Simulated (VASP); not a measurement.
Nb, 1 atom in the cell. It takes space group Im-3m (No. 229, cubic). Conventional cell: a = 3.246 Å, b = 3.246 Å, c = 3.246 Å, α = 90.00°, β = 90.00°, γ = 90.00°. Within 3.7 Å of Nb (site symmetry m-3m) lie 14 Nb at 2.81 to 3.25 Å. 

```yaml
Program: VASP 6.6.1
Task: single point
Functional: LDA
Potentials_or_basis: VASP PAW LDA potentials, release 64 (Nb_sv)
Cutoff: 500 eV
k_mesh: 13 × 13 × 13
Occupations: fermi-dirac, width 0.1 eV
Spin: no spin polarisation
Dipole_correction: no
Further_INCAR_settings: ALGO = Normal; EDIFF = 1e-06; NBANDS = 12
```

Potentials or basis: VASP PAW LDA potentials, release 64 (Nb_sv).

Launch:

```console
$ cat potpaw_LDA.64/Nb_sv/POTCAR > POTCAR
$ mpirun -np 1 vasp_std > vasp.out
```

Hardware: 1 thread of Intel(R) Xeon(R) Processor (Emerald Rapids), on a shared host.

Q: How long does it take, and how much memory?

A: It took 10 s on 1 thread of Intel(R) Xeon(R) Processor (Emerald Rapids), with other jobs on the host, peak memory 0.14 GiB. Counts: scf iterations 12, k points 84.
